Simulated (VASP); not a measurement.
Wanted: the native input for a VASP 6.6.1 run.

```
Task                   : single point
Functional             : PBE
Potentials or basis    : VASP PAW PBE potentials, release 64 (Ru_pv, Pd, S)
Cutoff                 : 500 eV
k mesh                 : 4 × 4 × 4
Occupations            : gaussian, width 0.1 eV
Spin                   : collinear spin, ferromagnetic start
Starting moments       : [1.0, 0.0, 0.0, 0.0, 0.0] μB
Dipole correction      : no
Further INCAR settings : ALGO = Normal; EDIFF = 1e-06; NBANDS = 33
```

The structure of PdRuS3 lies in POSCAR:

```
PdRuS3
1.0
    4.4078868919      0.0000000000      0.0000000000
    0.0000000000      4.4078868919      0.0000000000
    0.0000000000      0.0000000000      4.4078868919
Ru Pd S
1 1 3
Direct
    0.5000000000      0.5000000000      0.5000000000
    0.0000000000      0.0000000000      0.0000000000
    0.0000000000      0.5000000000      0.5000000000
    0.5000000000      0.0000000000      0.5000000000
    0.5000000000      0.5000000000      0.0000000000
```

The input as run:

INCAR

```
SYSTEM = PdRuS3
ALGO     = Normal         ! electronic algorithm
EDIFF    = 1E-6           ! SCF threshold, eV
ENCUT    = 500            ! plane-wave cutoff, eV
GGA      = PE             ! functional
GGA_COMPAT= .FALSE.      
ISIF     = 2              ! what is computed and relaxed
ISMEAR   = 0              ! smearing method
ISPIN    = 2              ! spin polarisation
LASPH    = .TRUE.         ! aspherical terms in the spheres
LCHARG   = .TRUE.         ! write CHGCAR
LELF     = .TRUE.         ! ELF
LMAXMIX  = 4              ! l up to which the mixer works
LORBIT   = 11             ! projections on sites
LREAL    = .FALSE.        ! projectors in reciprocal space
LVHAR    = .TRUE.       
LWAVE    = .FALSE.        ! write WAVECAR
MAGMOM   = 1 0 0 0 0      ! initial moments
NBANDS   = 33             ! bands
NELM     = 200            ! most SCF steps
PREC     = Accurate       ! precision mode
SIGMA    = 0.1            ! smearing width, eV
```

KPOINTS

```
k-points
0
G
  4 4 4
  0 0 0
```

Potentials or basis: VASP PAW PBE potentials, release 64 (Ru_pv, Pd, S).

Run with:

```bash
$ cat potpaw_PBE.64/Ru_pv/POTCAR potpaw_PBE.64/Pd/POTCAR potpaw_PBE.64/S/POTCAR > POTCAR
$ mpirun -np 1 vasp_std > vasp.out
```

It gave:

```yaml
Pressure: 14.7 GPa
Band_gap_on_the_k_mesh: zero (filled and empty bands overlap)
Net_moment: 0.00 μB per cell
Valence_electrons_inside_the_program's_atomic_spheres: Ru 13.01; Pd 8.93; S 3.68
```

Caveat: the cell stands under pressure.

Wall time 52 s on 1 thread of Intel Xeon 8481C, with other jobs on the host, peak memory 0.22 GiB.
